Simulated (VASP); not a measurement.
Input of a VASP 6.6.1 run:

Contents of INCAR:

```
SYSTEM = MgI2
PREC     = Accurate       ! precision mode
ENCUT    = 520            ! plane-wave cutoff, eV
EDIFF    = 1E-8           ! SCF threshold, eV
ISMEAR   = -1             ! smearing method
SIGMA    = 0.03           ! smearing width, eV
LREAL    = .False.        ! projectors in reciprocal space
LASPH    = .True.         ! aspherical terms in the spheres
NELM     = 120            ! most SCF steps
ALGO     = Normal         ! electronic algorithm
ISIF     = 2              ! what is computed and relaxed
LWAVE    = .False.        ! write WAVECAR
LCHARG   = .False.        ! write CHGCAR
GGA      = PS             ! functional
LEFG     = .True.       
NBANDS   = 15             ! bands
GGA_COMPAT= .False.
```

The input KPOINTS:

```
Automatic mesh
0
Gamma
  7 7 4
  0 0 0
```

File POSCAR:

```
MgI2
1.0
    4.2367741238      0.0000000000      0.0000000000
   -2.1183870619      3.6691540213      0.0000000000
    0.0000000000      0.0000000000      6.8620000000
Mg I
1 2
Direct
    0.0000000000      0.0000000000      0.0000000000
    0.3333333333      0.6666666667      0.7576300000
    0.6666666667      0.3333333333      0.2423700000
```

Potentials or basis: VASP PAW PBE potentials, release 64 (Mg, I).

Command:

```sh
$ cat potpaw_PBE.64/Mg/POTCAR potpaw_PBE.64/I/POTCAR > POTCAR
$ mpirun -np 1 vasp_std > vasp.out
```

Q: Predict the pressure.

A: -1.3 GPa.

Q: Estimate the largest force.

A: 0.170 eV/Å.

Forces on the atoms (eV/Å):
```
Mg   0.000  0.000  0.000
I    0.000  0.000  0.170
I    0.000  0.000 -0.170
```

Caveat: the cell differs from its parent crystal (equal xx and yy strain of +2 %); without QUAD_EFG the Cq values of the log hold for a quadrupole moment of 1 mb, not for the nuclei; the PAW data sets were made with another functional, which shifts forces and pressure a little; this functional lacks dispersion, which binds layers or chains, so the pressure and a relaxed spacing across them are unreliable.

Timing: the VASP run behind this (3 atoms in its input) took 47 s (wall time) on one MPI rank of Intel Xeon Platinum 8488C (Sapphire Rapids). The host was shared with other jobs, which can slow a run.
